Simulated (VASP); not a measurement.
# K (I4/mmm) in VASP: single point with PBEsol

Aim: the single point of K with PBEsol.

Program: VASP 6.6.1. These are calculated values, not measurements. Logs are shortened: lines on timing, memory, paths and dates and some standing lists are left out, and cuts for length are marked.

### 1 The cell of the first run

It takes space group I4/mmm (No. 139, tetragonal). The conventional cell has a = 5.367 Å, b = 5.367 Å, c = 5.236 Å, α = 90.00°, β = 90.00°, γ = 90.00°.

### 2 Single point, PBEsol (strain +0.0250 x Voigt [1, 1, 0, 0, 0, 0])

File INCAR:

```
SYSTEM = K
PREC = Accurate ; ENCUT = 520
EDIFF = 1E-6 ; ISMEAR = 0
SIGMA = 0.15 ; LREAL = .FALSE.
LASPH = .TRUE. ; NELM = 80
ALGO = Fast ; ISIF = 2
LWAVE = .FALSE. ; LCHARG = .FALSE.
GGA = PS ; NBANDS = 10
```

File KPOINTS:

```
regular mesh
0
G
  14 14 14
  0 0 0
```

File POSCAR:

```
K
1.0
   -2.6834500000      2.6834500000      2.6180000000
    2.6834500000     -2.6834500000      2.6180000000
    2.6834500000      2.6834500000     -2.6180000000
K
1
Direct
    0.0000000000      0.0000000000      0.0000000000
```

Potentials or basis: VASP PAW PBE potentials, release 64 (K_sv).

Started as:

```console
> cat potpaw_PBE.64/K_sv/POTCAR > POTCAR
> mpirun -np 1 vasp_std > vasp.out
```

OUTCAR:

```text
SYSTEM = K
   PREC = Accurate
   ENCUT = 520
   EDIFF = 1E-6
   ISMEAR = 0
   LREAL = .FALSE.
   LASPH = .TRUE.
   NELM = 80
   ISIF = 2
   GGA = PS

 ion  position               nearest neighbor table
   1  0.000  0.000  0.000-

  LATTYP: Found a body centered tetragonal cell.
 ALAT       =     5.3669000000
 C/A-ratio  =     0.9756097561

  Lattice vectors:

 A1 = (  -2.6834500000,   2.6834500000,   2.6180000000)
 A2 = (   2.6834500000,  -2.6834500000,   2.6180000000)
 A3 = (   2.6834500000,   2.6834500000,  -2.6180000000)

Analysis of symmetry for initial positions (statically):
=====================================================================
 Subroutine PRICEL returns:
 Original cell was already a primitive cell.

 Routine SETGRP: Setting up the symmetry group for a
 body centered tetragonal supercell.

 Subroutine GETGRP returns: Found 16 space group operations
 (whereof 16 operations were pure point group operations)
 out of a pool of 16 trial point group operations.

The static configuration has the point symmetry D_4h.

Analysis of symmetry for dynamics (positions and initial velocities):
=====================================================================
 Subroutine PRICEL returns:
 Original cell was already a primitive cell.

 Routine SETGRP: Setting up the symmetry group for a
 body centered tetragonal supercell.

 Subroutine GETGRP returns: Found 16 space group operations
 (whereof 16 operations were pure point group operations)
 out of a pool of 16 trial point group operations.

The dynamic configuration has the point symmetry D_4h.

 Subroutine INISYM returns: Found 16 space group operations
 (whereof 16 operations are pure point group operations),
 and found     1 'primitive' translations

----------------------------------------------------------------------------------------

                                     Primitive cell

  volume of cell :      75.4079

  direct lattice vectors                    reciprocal lattice vectors
    -2.683450000  2.683450000  2.618000000     0.000000000  0.186327303  0.190985485
     2.683450000 -2.683450000  2.618000000     0.186327303  0.000000000  0.190985485
     2.683450000  2.683450000 -2.618000000     0.186327303  0.186327303  0.000000000

  length of vectors
     4.610393888  4.610393888  4.610393888     0.266820762  0.266820762  0.263506598

  position of ions in fractional coordinates (direct lattice)
     0.000000000  0.000000000  0.000000000

  ion indices of the primitive-cell ions
   primitive index   ion index
                 1           1

----------------------------------------------------------------------------------------

 KPOINTS: regular mesh

Automatic generation of k-mesh.
 Grid dimensions read from file:
 generate k-points for:   14   14   14

 Generating k-lattice:

  Cartesian coordinates                     Fractional coordinates (reciprocal lattice)
     0.000000000  0.013309093  0.013641820     0.071428571  0.000000000  0.000000000
     0.013309093  0.000000000  0.013641820     0.000000000  0.071428571  0.000000000
     0.013309093  0.013309093  0.000000000     0.000000000  0.000000000  0.071428571

  Length of vectors
     0.019058626  0.019058626  0.018821900

  Shift w.r.t. Gamma in fractional coordinates (k-lattice)
     0.000000000  0.000000000  0.000000000

 Subroutine IBZKPT returns following result:
 ===========================================

 Found    244 irreducible k-points:

 Following reciprocal coordinates:
            Coordinates               Weight
  0.000000  0.000000  0.000000      1.000000
  0.071429  0.000000  0.000000      8.000000
  0.142857  0.000000 -0.000000      8.000000
  0.214286  0.000000 -0.000000      8.000000
  0.285714  0.000000 -0.000000      8.000000
  0.357143  0.000000 -0.000000      8.000000
[... 16 lines left out ...]
  0.214286  0.142857 -0.000000     16.000000
  0.285714  0.142857 -0.000000     16.000000
 [... further k-points ...]
   k-points           NKPTS =    244   k-points in BZ     NKDIM =    244   number of bands    NBANDS=     10
   number of dos      NEDOS =    301   number of ions     NIONS =      1
   total plane-waves  NPLWV =  46656
   dimension x,y,z NGX =    36 NGY =   36 NGZ =   36
   dimension x,y,z NGXF=    72 NGYF=   72 NGZF=   72
   ions per type =               1
   NGX,Y,Z   is equivalent  to a cutoff of  12.98, 12.98, 12.98 a.u.
   NGXF,Y,Z  is equivalent  to a cutoff of  25.96, 25.96, 25.96 a.u.
 SYSTEM =  K
   PREC   = accura    normal or accurate (medium, high low for compatibility)
   ISTART =      0    job   : 0-new  1-cont  2-samecut
   ICHARG =      2    charge: 1-file 2-atom 10-const
   ISPIN  =      1    spin polarized calculation?
   LNONCOLLINEAR =      F non collinear calculations
   LSORBIT =      F    spin-orbit coupling
   LASPH  =      T    aspherical Exc in radial PAW
   ENCUT  =  520.0 eV  38.22 Ry    6.18 a.u.   8.57  8.57  8.57*2*pi/ulx,y,z
   NELM   =     80;   NELMIN=  2; NELMDL= -5     # of ELM steps
   EDIFF  = 0.1E-05   stopping-criterion for ELM
   LREAL  =      F    real-space projection
   EDIFFG = 0.1E-04   stopping-criterion for IOM
   NSW    =      0    number of steps for IOM
   IBRION =     -1    ionic relax: 0-MD 1-quasi-New 2-CG
   NFREE  =      0    steps in history (QN), initial steepest desc. (CG)
   ISIF   =      2    stress and relaxation
   ISYM   =      2    0-nonsym 1-usesym 2-fastsym
   POTIM  = 0.5000    time-step for ionic-motion
   TEBEG  =    0.0;   TEEND  =   0.0 temperature during run
   PSTRESS=    0.0 pullay stress
   NELECT =       9.0000    total number of electrons
   NUPDOWN=      -1.0000    fix difference up-down
   EMIN   =  10.00;   EMAX   =-10.00  energy-range for DOS
   EFERMI =   0.00;   METHOD = LEGACY
   ISMEAR =     0;   SIGMA  =   0.15  broadening in eV -4-tet -1-fermi 0-gaus
   EFERMI_NEDOS =   21; number of points for ismear=-14 and -15
   IALGO  =     68    algorithm
   IMIX   =      4    mixing-type and parameters
     AMIX     =   0.40;   BMIX     =  1.00
     AMIX_MAG =   1.60;   BMIX_MAG =  1.00
  volume/ion in A,a.u.               =      75.41       508.88
  Fermi-wavevector in a.u.,A,eV,Ry     =   0.806028  1.523172  8.839448  0.649681
  Thomas-Fermi vector in A             =   1.914384
   LORBIT       =      0    0 simple, 1 ext, 2 COOP (PROOUT), +10 PAW based schemes
   GGA     = PS    functional components
   LHFCALC =     F    Hartree Fock is set to
   AEXX    =    0.0000 exact exchange contribution
   IVDW    =     0    specifies the selected vdW correction
   LEPSILON=     F    determine dielectric tensor
   LRPA    =     F    only Hartree local field effects (RPA)
 non-spin polarized calculation
 RMM-DIIS sequential band-by-band and
 Gauss-broadening in eV      SIGMA  =   0.15
  energy-cutoff  :      520.00
  volume of cell :       75.41
 maximum number of plane-waves:      2053
 NGX is ok and might be reduce to    36

 number of electron       9.0000001 magnetization

 Free energy of the ion-electron system (eV)
  ---------------------------------------------------
  ext. energy  EPLUGINS =         0.00000000
  ---------------------------------------------------
  free energy    TOTEN  =        -1.13483490 eV

  energy without entropy =       -1.12601748  energy(sigma->0) =       -1.13042619

 E-fermi :  -0.2188     XC(G=0):  -5.6348

 val. band max:       -0.2217299799   @ k =  -0.0714  -0.4286   0.0714
 cond. band min:      -0.2101622936   @ k =   0.2857   0.2143  -0.0000
 fundamental gap:      0.0115676863
 Fermi energy:        -0.2188352178

 k-point     1 :       0.0000    0.0000    0.0000
  band No.  band energies     occupation
      1     -32.2302      2.00000
      2     -15.7415      2.00000
      3     -15.7414      2.00000
      4     -15.7414      2.00000
      5      -2.3419      2.00000
      6       3.9714      0.00000
      7       4.0948      0.00000
      8       4.0948      0.00000
      9       4.8743      0.00000
     10       5.0372      0.00000

 k-point     2 :       0.0714    0.0000    0.0000
  band No.  band energies     occupation
      1     -32.2300      2.00000
      2     -15.7446      2.00000
      3     -15.7424      2.00000
      4     -15.7414      2.00000
      5      -2.2791      2.00000
      6       3.9248      0.00000
      7       4.0008      0.00000
      8       4.1027      0.00000
      9       4.8171      0.00000
     10       4.9503      0.00000

 k-point     3 :       0.1429    0.0000   -0.0000
  band No.  band energies     occupation
      1     -32.2295      2.00000
      2     -15.7534      2.00000
      3     -15.7454      2.00000
      4     -15.7415      2.00000
      5      -2.0926      2.00000
      6       3.6321      0.00000
      7       3.7270      0.00000
      8       4.2300      0.00000
      9       4.7380      0.00000
     10       4.8838      0.00000

 k-point     4 :       0.2143    0.0000   -0.0000
  band No.  band energies     occupation
      1     -32.2287      2.00000
      2     -15.7660      2.00000
      3     -15.7498      2.00000
      4     -15.7415      2.00000
      5      -1.7884      2.00000
      6       3.0479      0.00000
      7       3.4729      0.00000
      8       4.4634      0.00000
      9       4.7781      0.00000
     10       4.8660      0.00000
[... 222 lines left out ...]
 k-point    22 :       0.1429    0.1429   -0.0000
  band No.  band energies     occupation
      1     -32.2283      2.00000
      2     -15.7718      2.00000
      3     -15.7500      2.00000
      4     -15.7447      2.00000
      5      -1.6034      2.00000
      6       2.9253      0.00000
      7       3.1737      0.00000
      8       4.5107      0.00000
      9       4.5902      0.00000
     10       5.1732      0.00000

 k-point    23 :       0.2143    0.1429   -0.0000
  band No.  band energies     occupation
      1     -32.2276      2.00000
      2     -15.7826      2.00000
      3     -15.7553      2.00000
      4     -15.7455      2.00000
      5      -1.1943      2.00000
      6       2.3875      0.00000
      7       2.8948      0.00000
      8       4.5871      0.00000
      9       4.7156      0.00000
     10       5.3219      0.00000

 k-point    24 :       0.2857    0.1429   -0.0000
  band No.  band energies     occupation
      1     -32.2269      2.00000
      2     -15.7918      2.00000
      3     -15.7609      2.00000
      4     -15.7458      2.00000
      5      -0.6924      1.99999
      6       1.7774      0.00000
      7       2.6968      0.00000
      8       4.5178      0.00000
      9       4.9223      0.00000
     10       5.4324      0.00000

 [... further k-points ...]

------------------------ aborting loop because EDIFF is reached ----------------------------------------

  FORCE on cell =-STRESS in cart. coord.  units (eV):
  Direction    XX          YY          ZZ          XY          YZ          ZX
  --------------------------------------------------------------------------------------
  -------------------------------------------------------------------------------------
  Total       -0.1019401     -0.1019401     -0.0919522      0.0000000     -0.0000000      0.0000000
  in kB       -2.1659026     -2.1659026     -1.9536924      0.0000000     -0.0000000      0.0000000
  external PRESSURE =      -2.0951658 kB  Pullay stress =       0.0000000 kB

 VOLUME and BASIS-vectors are now :
 -----------------------------------------------------------------------------
  energy-cutoff  :      520.00
  volume of cell :       75.41
      direct lattice vectors                 reciprocal lattice vectors
    -2.683450000  2.683450000  2.618000000     0.000000000  0.186327303  0.190985485
     2.683450000 -2.683450000  2.618000000     0.186327303  0.000000000  0.190985485
     2.683450000  2.683450000 -2.618000000     0.186327303  0.186327303  0.000000000

 POSITION                                       TOTAL-FORCE (eV/Angst)
 -----------------------------------------------------------------------------------
      0.00000      0.00000      0.00000         0.000000     -0.000000     -0.000000
 -----------------------------------------------------------------------------------
    total drift:                               -0.000000      0.000000      0.000000

  FREE ENERGIE OF THE ION-ELECTRON SYSTEM (eV)
  ---------------------------------------------------
  free  energy   TOTEN  =        -1.1348348962 eV

  energy  without entropy=       -1.1260174812  energy(sigma->0) =       -1.13042619
```

Wall time 57 s (1 thread of Intel Xeon 8481C, shared host); peak memory 0.32 GiB.

What came out:

```yaml
Free_energy: -1.1348 eV
Pressure: -0.2 GPa
Band_gap_on_the_k_mesh: zero (an odd number of electrons rules out a gap without spin polarisation)
```

Levels at points of the mesh, in eV from the Fermi level:
| k point | band 2 | band 3 | band 4 | band 5 | band 6 | band 7 | band 8 | band 9 |
| --- | --- | --- | --- | --- | --- | --- | --- | --- |
| (0.00, 0.00, 0.00) | -15.52 | -15.52 | -15.52 | -2.12 | 4.19 | 4.31 | 4.31 | 5.09 |
| (0.50, 0.00, 0.00) | -15.59 | -15.54 | -15.52 | 0.46 | 0.69 | 3.11 | 4.84 | 5.77 |
| (0.50, 0.50, 0.00) | -15.59 | -15.54 | -15.52 | 0.41 | 0.63 | 3.25 | 4.77 | 5.65 |
| (0.50, 0.50, 0.50) | -15.57 | -15.57 | -15.57 | 1.65 | 1.73 | 3.31 | 3.31 | 3.59 |

Caveat: the cell differs from its parent crystal (strain +0.0250 x Voigt [1, 1, 0, 0, 0, 0]); the PAW data sets were made with another functional, which shifts forces and pressure a little.
